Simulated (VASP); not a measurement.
Set up this calculation in VASP 6.6.1, as the native input.

```
Task                   : single point
Functional             : PBE
Potentials or basis    : VASP PAW PBE potentials, release 64 (C, H)
Cutoff                 : 520 eV
k mesh                 : 6 × 3 × 1
Occupations            : gaussian, width 0.1 eV
Spin                   : no spin polarisation
Dipole correction      : yes
Further INCAR settings : ALGO = Normal; EDIFF = 1e-06; NBANDS = 38; NELMDL = -8
```

The structure of HC6 lies in POSCAR:

```
HC6
1.0
    4.9326910638      0.0000000000      0.0000000000
    0.0000000000      8.5222964205      0.0000000000
    0.0000000000      0.0000000000     22.9416055954
C H
12 2
Direct
    0.0000000000      0.0000000000      0.1743557130
    0.5000000000      0.0000000000      0.1743557130
    0.2500000000      0.0000000000      0.2053898368
    0.7500000000      0.0000000000      0.2053898368
    0.2500000000      0.0000000000      0.2674580844
    0.7500000000      0.0000000000      0.2674580844
    0.0000000000      0.0000000000      0.2977124344
    0.5000000000      0.0000000000      0.2977124344
    0.0000000000      0.0000000000      0.3626190265
    0.5000000000      0.0000000000      0.3626190265
    0.2500000000      0.0000000000      0.3897550046
    0.7500000000      0.0000000000      0.3897550046
    0.0318459804      1.0000000000      0.5030862181
    0.2181540196      1.0000000000      0.5030862181
```

The input as run:

INCAR

```
SYSTEM = HC6
PREC = Accurate ; ENCUT = 520
EDIFF = 1E-6 ; ISMEAR = 0
SIGMA = 0.1 ; LREAL = .FALSE.
LASPH = .TRUE. ; NELM = 120
ALGO = Normal ; ISIF = 2
LWAVE = .FALSE. ; LCHARG = .FALSE.
LDIPOL = .TRUE. ; IDIPOL = 3
DIPOL = 0.5 0.5 0.314 ; GGA = PE
NBANDS = 38 ; GGA_COMPAT = .FALSE.
NELMDL = -8
```

KPOINTS

```
Automatic mesh
0
G
  6 3 1
  0 0 0
```

Potentials or basis: VASP PAW PBE potentials, release 64 (C, H).

Launch:

```sh
$ cat potpaw_PBE.64/C/POTCAR potpaw_PBE.64/H/POTCAR > POTCAR
$ mpirun -np 1 vasp_std > vasp.out
```

It gave:

| Quantity | Value |
| --- | --- |
| Largest force | 3.332 eV/Å |
| Band gap on the k mesh | 0.06 eV |

Wall time 16 min on 1 thread of Oxide Virtual Turin-like Processor, on a shared host, peak memory 0.91 GiB.
